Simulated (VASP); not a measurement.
# GaN (F-43m) in VASP: single point with PBE

Aim: the single point of GaN with PBE.

All numbers are computed with VASP 6.6.1; they aren't measurements. Logs are shortened: lines on timing, memory, paths and dates and some standing lists are left out, and cuts for length are marked.

**1. The cell of the first run**

The structure is cubic, space group F-43m (No. 216). Conventional cell: a = 4.549 Å, b = 4.549 Å, c = 4.549 Å, α = 90.00°, β = 90.00°, γ = 90.00°. Ga (site symmetry -43m) has 4 N at 1.97 Å within 2.6 Å. Within 2.6 Å of N (site symmetry -43m) lie 4 Ga at 1.97 Å.

**2. Single point, PBE**

The input, INCAR:

```
PREC     = Accurate       # precision mode
ENCUT    = 600            # plane-wave cutoff, eV
EDIFF    = 1E-6           # SCF threshold, eV
ISMEAR   = 0              # smearing method
SIGMA    = 0.02           # smearing width, eV
LREAL    = False          # projectors in reciprocal space
LASPH    = True           # aspherical terms in the spheres
NELM     = 120            # most SCF steps
ALGO     = Normal         # electronic algorithm
ISIF     = 2              # what is computed and relaxed
LWAVE    = False          # write WAVECAR
LCHARG   = False          # write CHGCAR
GGA      = PE             # functional
NBANDS   = 16             # bands
GGA_COMPAT= False
```

The input, KPOINTS:

```
Automatic mesh
0
Gamma
  10 10 10
```

The input, POSCAR:

```
GaN
1.0
    0.0000000000      2.2744128212      2.2744128212
    2.2744128212      0.0000000000      2.2744128212
    2.2744128212      2.2744128212      0.0000000000
Ga N
1 1
Direct
    0.0000000000      0.0000000000      0.0000000000
    0.2500000000      0.2500000000      0.2500000000
```

Potentials or basis: VASP PAW PBE potentials, release 64 (Ga_d, N).

Launch:

```
$ cat potpaw_PBE.64/Ga_d/POTCAR potpaw_PBE.64/N/POTCAR > POTCAR
$ mpirun -np 1 vasp_std > vasp.out
```

OUTCAR:

```text
PREC = Accurate
   ENCUT = 600
   EDIFF = 1E-6
   ISMEAR = 0
   LREAL = False
   LASPH = True
   NELM = 120
   ISIF = 2
   GGA = PE

 ion  position               nearest neighbor table
   1  0.000  0.000  0.000-   2 1.97   2 1.97   2 1.97   2 1.97
   2  0.250  0.250  0.250-   1 1.97   1 1.97   1 1.97   1 1.97

  LATTYP: Found a face centered cubic cell.
 ALAT       =     4.5488256424

  Lattice vectors:

 A1 = (   0.0000000000,   2.2744128212,   2.2744128212)
 A2 = (   2.2744128212,   0.0000000000,   2.2744128212)
 A3 = (   2.2744128212,   2.2744128212,   0.0000000000)

Analysis of symmetry for initial positions (statically):
=====================================================================
 Subroutine PRICEL returns:
 Original cell was already a primitive cell.

 Routine SETGRP: Setting up the symmetry group for a
 face centered cubic supercell.

 Subroutine GETGRP returns: Found 24 space group operations
 (whereof 24 operations were pure point group operations)
 out of a pool of 48 trial point group operations.

The static configuration has the point symmetry T_d .

Analysis of symmetry for dynamics (positions and initial velocities):
=====================================================================
 Subroutine PRICEL returns:
 Original cell was already a primitive cell.

 Routine SETGRP: Setting up the symmetry group for a
 face centered cubic supercell.

 Subroutine GETGRP returns: Found 24 space group operations
 (whereof 24 operations were pure point group operations)
 out of a pool of 48 trial point group operations.

The dynamic configuration has the point symmetry T_d .

 Subroutine INISYM returns: Found 24 space group operations
 (whereof 24 operations are pure point group operations),
 and found     1 'primitive' translations

----------------------------------------------------------------------------------------

                                     Primitive cell

  volume of cell :      23.5309

  direct lattice vectors                    reciprocal lattice vectors
     0.000000000  2.274412821  2.274412821    -0.219836960  0.219836960  0.219836960
     2.274412821  0.000000000  2.274412821     0.219836960 -0.219836960  0.219836960
     2.274412821  2.274412821  0.000000000     0.219836960  0.219836960 -0.219836960

  length of vectors
     3.216505458  3.216505458  3.216505458     0.380768784  0.380768784  0.380768784

  position of ions in fractional coordinates (direct lattice)
     0.000000000  0.000000000  0.000000000
     0.250000000  0.250000000  0.250000000

  ion indices of the primitive-cell ions
   primitive index   ion index
                 1           1
                 2           2

----------------------------------------------------------------------------------------

 KPOINTS: Automatic mesh

Automatic generation of k-mesh.
 Grid dimensions read from file:
 generate k-points for:   10   10   10

 Generating k-lattice:

  Cartesian coordinates                     Fractional coordinates (reciprocal lattice)
    -0.021983696  0.021983696  0.021983696     0.100000000  0.000000000  0.000000000
     0.021983696 -0.021983696  0.021983696     0.000000000  0.100000000  0.000000000
     0.021983696  0.021983696 -0.021983696     0.000000000  0.000000000  0.100000000

  Length of vectors
     0.038076878  0.038076878  0.038076878

  Shift w.r.t. Gamma in fractional coordinates (k-lattice)
     0.000000000  0.000000000  0.000000000

 Subroutine IBZKPT returns following result:
 ===========================================

 Found     47 irreducible k-points:

 Following reciprocal coordinates:
            Coordinates               Weight
  0.000000  0.000000  0.000000      1.000000
  0.100000  0.000000  0.000000      8.000000
  0.200000  0.000000  0.000000      8.000000
  0.300000  0.000000  0.000000      8.000000
  0.400000  0.000000  0.000000      8.000000
  0.500000  0.000000  0.000000      4.000000
[... 16 lines left out ...]
  0.300000  0.300000  0.000000      6.000000
  0.400000  0.300000  0.000000     24.000000
 [... further k-points ...]
   k-points           NKPTS =     47   k-points in BZ     NKDIM =     47   number of bands    NBANDS=     16
   number of dos      NEDOS =    301   number of ions     NIONS =      2
   total plane-waves  NPLWV =  21952
   dimension x,y,z NGX =    28 NGY =   28 NGZ =   28
   dimension x,y,z NGXF=    56 NGYF=   56 NGZF=   56
   ions per type =               1   1
   NGX,Y,Z   is equivalent  to a cutoff of  14.47, 14.47, 14.47 a.u.
   NGXF,Y,Z  is equivalent  to a cutoff of  28.94, 28.94, 28.94 a.u.
 SYSTEM =  unknown system
   PREC   = accura    normal or accurate (medium, high low for compatibility)
   ISTART =      0    job   : 0-new  1-cont  2-samecut
   ICHARG =      2    charge: 1-file 2-atom 10-const
   ISPIN  =      1    spin polarized calculation?
   LNONCOLLINEAR =      F non collinear calculations
   LSORBIT =      F    spin-orbit coupling
   LASPH  =      T    aspherical Exc in radial PAW
   ENCUT  =  600.0 eV  44.10 Ry    6.64 a.u.   6.42  6.42  6.42*2*pi/ulx,y,z
   NELM   =    120;   NELMIN=  2; NELMDL= -5     # of ELM steps
   EDIFF  = 0.1E-05   stopping-criterion for ELM
   LREAL  =      F    real-space projection
   EDIFFG = 0.1E-04   stopping-criterion for IOM
   NSW    =      0    number of steps for IOM
   IBRION =     -1    ionic relax: 0-MD 1-quasi-New 2-CG
   NFREE  =      0    steps in history (QN), initial steepest desc. (CG)
   ISIF   =      2    stress and relaxation
   ISYM   =      2    0-nonsym 1-usesym 2-fastsym
   POTIM  = 0.5000    time-step for ionic-motion
   TEBEG  =    0.0;   TEEND  =   0.0 temperature during run
   PSTRESS=    0.0 pullay stress
   NELECT =      18.0000    total number of electrons
   NUPDOWN=      -1.0000    fix difference up-down
   EMIN   =  10.00;   EMAX   =-10.00  energy-range for DOS
   EFERMI =   0.00;   METHOD = LEGACY
   ISMEAR =     0;   SIGMA  =   0.02  broadening in eV -4-tet -1-fermi 0-gaus
   EFERMI_NEDOS =   21; number of points for ismear=-14 and -15
   IALGO  =     38    algorithm
   IMIX   =      4    mixing-type and parameters
     AMIX     =   0.40;   BMIX     =  1.00
     AMIX_MAG =   1.60;   BMIX_MAG =  1.00
  volume/ion in A,a.u.               =      11.77        79.40
  Fermi-wavevector in a.u.,A,eV,Ry     =   1.497223  2.829340 30.499847  2.241675
  Thomas-Fermi vector in A             =   2.609138
   LORBIT       =      0    0 simple, 1 ext, 2 COOP (PROOUT), +10 PAW based schemes
   GGA     = PE    functional components
   LHFCALC =     F    Hartree Fock is set to
   AEXX    =    0.0000 exact exchange contribution
   IVDW    =     0    specifies the selected vdW correction
   LEPSILON=     F    determine dielectric tensor
   LRPA    =     F    only Hartree local field effects (RPA)
 non-spin polarized calculation
 Gauss-broadening in eV      SIGMA  =   0.02
  energy-cutoff  :      600.00
  volume of cell :       23.53
 maximum number of plane-waves:       801
 NGX is ok and might be reduce to    28

 number of electron      18.0000002 magnetization

 Free energy of the ion-electron system (eV)
  ---------------------------------------------------
  ext. energy  EPLUGINS =         0.00000000
  ---------------------------------------------------
  free energy    TOTEN  =       -12.15503903 eV

  energy without entropy =      -12.15503903  energy(sigma->0) =      -12.15503903

 E-fermi :   5.0744     XC(G=0): -11.5196

 val. band max:        4.9844563009   @ k =   0.0000   0.0000   0.0000
 cond. band min:       6.5300279595   @ k =   0.0000   0.0000   0.0000
 fundamental gap:      1.5455716586
 Fermi energy:         5.0744245261

 k-point     1 :       0.0000    0.0000    0.0000
  band No.  band energies     occupation
      1     -10.7171      2.00000
      2      -8.4384      2.00000
      3      -8.4384      2.00000
      4      -8.4384      2.00000
      5      -8.1458      2.00000
      6      -8.1458      2.00000
[... 8 lines left out ...]
     15      23.6300      0.00000
     16      23.6300      0.00000

 k-point     2 :       0.1000    0.0000    0.0000
  band No.  band energies     occupation
      1     -10.6137      2.00000
      2      -8.4259      2.00000
      3      -8.4259      2.00000
      4      -8.3974      2.00000
      5      -8.1469      2.00000
      6      -8.1469      2.00000
[... 8 lines left out ...]
     15      22.3491      0.00000
     16      22.3491      0.00000

 k-point     3 :       0.2000    0.0000    0.0000
  band No.  band energies     occupation
      1     -10.3572      2.00000
      2      -8.3968      2.00000
      3      -8.3968      2.00000
      4      -8.2282      2.00000
      5      -8.1457      2.00000
      6      -8.1457      2.00000
[... 8 lines left out ...]
     15      21.5906      0.00000
     16      21.5906      0.00000

 k-point     4 :       0.3000    0.0000    0.0000
  band No.  band energies     occupation
      1     -10.0940      2.00000
      2      -8.3710      2.00000
      3      -8.3710      2.00000
      4      -8.1331      2.00000
      5      -8.1331      2.00000
      6      -7.8279      2.00000
[... 8 lines left out ...]
     15      22.0378      0.00000
     16      22.0378      0.00000
[... 324 lines left out ...]
 k-point    22 :      -0.2000    0.2000    0.0000
  band No.  band energies     occupation
      1     -10.0138      2.00000
      2      -8.3556      2.00000
      3      -8.3427      2.00000
      4      -8.1658      2.00000
      5      -8.1526      2.00000
      6      -7.6589      2.00000
[... 8 lines left out ...]
     15      22.0763      0.00000
     16      25.2016      0.00000

 k-point    23 :       0.3000    0.3000    0.0000
  band No.  band energies     occupation
      1      -9.9384      2.00000
      2      -8.2958      2.00000
      3      -8.2638      2.00000
      4      -8.2638      2.00000
      5      -8.0993      2.00000
      6      -7.6359      2.00000
[... 8 lines left out ...]
     15      26.7516      0.00000
     16      26.9816      0.00000

 k-point    24 :       0.4000    0.3000    0.0000
  band No.  band energies     occupation
      1      -9.8405      2.00000
      2      -8.3146      2.00000
      3      -8.2321      2.00000
      4      -8.2320      2.00000
      5      -8.0899      2.00000
      6      -7.1885      2.00000
[... 8 lines left out ...]
     15      26.8408      0.00000
     16      27.1113      0.00000

 [... further k-points ...]

------------------------ aborting loop because EDIFF is reached ----------------------------------------

  FORCE on cell =-STRESS in cart. coord.  units (eV):
  Direction    XX          YY          ZZ          XY          YZ          ZX
  --------------------------------------------------------------------------------------
  -------------------------------------------------------------------------------------
  Total       -0.0119079     -0.0119079     -0.0119079     -0.0000000      0.0000000     -0.0000000
  in kB       -0.8107900     -0.8107900     -0.8107900     -0.0000000      0.0000000     -0.0000000
  external PRESSURE =      -0.8107900 kB  Pullay stress =       0.0000000 kB

 VOLUME and BASIS-vectors are now :
 -----------------------------------------------------------------------------
  energy-cutoff  :      600.00
  volume of cell :       23.53
      direct lattice vectors                 reciprocal lattice vectors
     0.000000000  2.274412821  2.274412821    -0.219836960  0.219836960  0.219836960
     2.274412821  0.000000000  2.274412821     0.219836960 -0.219836960  0.219836960
     2.274412821  2.274412821  0.000000000     0.219836960  0.219836960 -0.219836960

 POSITION                                       TOTAL-FORCE (eV/Angst)
 -----------------------------------------------------------------------------------
      0.00000      0.00000      0.00000        -0.000000     -0.000000     -0.000000
      1.13721      1.13721      1.13721         0.000000      0.000000      0.000000
 -----------------------------------------------------------------------------------
    total drift:                                0.000000      0.000000      0.000000

  FREE ENERGIE OF THE ION-ELECTRON SYSTEM (eV)
  ---------------------------------------------------
  free  energy   TOTEN  =       -12.1550390331 eV

  energy  without entropy=      -12.1550390331  energy(sigma->0) =      -12.15503903
```

Wall time 13 s (1 thread of Intel Xeon 8481C, shared host); peak memory 0.17 GiB.

What came out:

| Item | Value |
| --- | --- |
| Free energy | -12.1550 eV |
| Pressure | -0.1 GPa |
| Band gap on the k mesh | 1.55 eV |
